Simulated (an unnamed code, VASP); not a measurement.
## Mo in VASP and in the unnamed code

```
Mo
1.0
    -1.57500    1.57500    1.57500
     1.57500   -1.57500    1.57500
     1.57500    1.57500   -1.57500
Mo
1
Cartesian
  0.0000 0.0000 0.0000
```

Alike in both runs: task relaxation of cell and atoms; functional r2SCAN; k mesh 24 × 24 × 24; no spin polarisation.

|  | VASP | unnamed code |
| --- | --- | --- |
| version | VASP 6.6.1 | unnamed code |
| potentials or method | VASP PAW PBE potentials, release 64 (Mo_sv) | plane-wave PAW, scalar-relativistic |
| plane-wave cutoff (eV) | 550 | 500 |
| occupations | methfessel-paxton of order 1, width 0.1 eV | cold, width 0.1 eV |
| valence electrons in the cell | 14 | 14 |

|  | VASP | unnamed code | unnamed code less VASP |
| --- | --- | --- | --- |
| relaxed volume (Å³/atom) | 15.71 | 15.64 | -0.065 |
| relaxed length of the cell vector where the two differ most in proportion (Å) | 2.733 | 2.729 | -0.0038 |

VASP's potentials were made for PBE, not for r2SCAN.

Time and hardware:

|  | VASP | unnamed code |
| --- | --- | --- |
| wall time | not given | 10 s |
| run on | 1 core | 4 threads |
| processor | virtual AMD Turin | Intel Xeon at 2.7 GHz |
| launch command | `mpirun -np 1 vasp_std > vasp.out` | `dft run input.yaml --threads 4 --pin off --max-ram 10240MiB --backend cpu --events-out ev --progress --plain --runs-dir out` |

Each run was timed once on a shared host, so it is rough. The unnamed code's time covers its whole relaxation, of 4 steps. The unnamed code was a development build. These times show the scale of the cost.
